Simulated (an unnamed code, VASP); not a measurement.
**Two plane-wave programs on WSe**

The input POSCAR:

```
WSe
1.0
    0.0000000000      2.6155649628      2.6155649628
    2.6155649628      0.0000000000      2.6155649628
    2.6155649628      2.6155649628      0.0000000000
W Se
1 1
Direct
    0.0000000000      0.0000000000      0.0000000000
    0.5000000000      0.5000000000      0.5000000000
```

Contents of INCAR.step1:

```
SYSTEM = WSe
PREC = Accurate
ENCUT = 520
ISMEAR = 0
SIGMA = 0.1
LREAL = .False.
LASPH = .True.
NELM = 60
NBANDS = 17
GGA = PE
ALGO = Normal
EDIFF = 1E-4
LWAVE = .True.
LCHARG = .False.
```

The input INCAR.step2:

```
SYSTEM = WSe
PREC = Accurate
ENCUT = 520
EDIFF = 1E-7
ISMEAR = 0
SIGMA = 0.1
LREAL = .False.
LASPH = .True.
NELM = 60
ALGO = Normal
ISIF = 2
LWAVE = .False.
LCHARG = .False.
METAGGA = R2SCAN
LMIXTAU = .True.
NBANDS = 17
ISTART = 1
```

KPOINTS

```
regular mesh
0
Gamma
  14 14 14
  0 0 0
```

Input for the unnamed code:

```yaml
crystal:
  lattice:
    - [0.0, 2.6155649628, 2.6155649628]
    - [2.6155649628, 0.0, 2.6155649628]
    - [2.6155649628, 2.6155649628, 0.0]
  atoms:
    - { symbol: W, position: [0.0, 0.0, 0.0] }
    - { symbol: Se, position: [0.5, 0.5, 0.5] }
basis:
  ecutwfc: 500
kpoints:
  mp_grid: { grid: [14, 14, 14] }
hamiltonian:
  xc: r2scan
scf:
  occupations: { method: gaussian, width: 0.1 }
  lower_state_search: "off"
output:
  forces: true
  stress: true
  eigenvalues: true
```

Alike in both runs: task single point; functional r2SCAN; k mesh 14 × 14 × 14; occupations gaussian, width 0.1 eV; no spin polarisation.

|  | VASP | unnamed code |
| --- | --- | --- |
| version | VASP 6.6.1 | unnamed code |
| potentials or method | VASP PAW PBE potentials, release 64 (W_sv, Se) | scalar-relativistic, plane waves, PAW |
| plane-wave cutoff (eV) | 520 | 500 |
| valence electrons in the cell | 20 | 30 |

The unnamed code gave:

```
gap on the k mesh at the Fermi level (eV) : none
pressure (GPa)                            : -2.8
```

Estimate VASP's values.

gap on the k mesh at the Fermi level (eV): none; pressure (GPa): -2.4.

VASP's potentials were made for PBE, not for r2SCAN. A gap of «none» marks a metal or a gap that the smearing closes. With one functional, cell and mesh, what is left measures potentials, basis and numerics. VASP's potentials hold 20 valence electrons a cell and the unnamed code's 30, so a difference there can come from the potentials and not from the codes.

Neither program's run includes spin-orbit coupling.

How long it took:

|  | unnamed code | VASP |
| --- | --- | --- |
| wall time | 15 s | not given |
| run on | 1 thread | 1 core |
| processor | Intel Xeon at 2.7 GHz | Intel Xeon 8259CL |
| launch command | `dft run input.yaml --threads 1 --pin off --max-ram 2560MiB --backend cpu --events-out ev --progress --plain --runs-dir out` | `mpirun -np 1 vasp_std > vasp.out` |

Each time is that of a single run on a shared host, so it is rough. A time includes anything else that the run computed. The unnamed code was a development build.
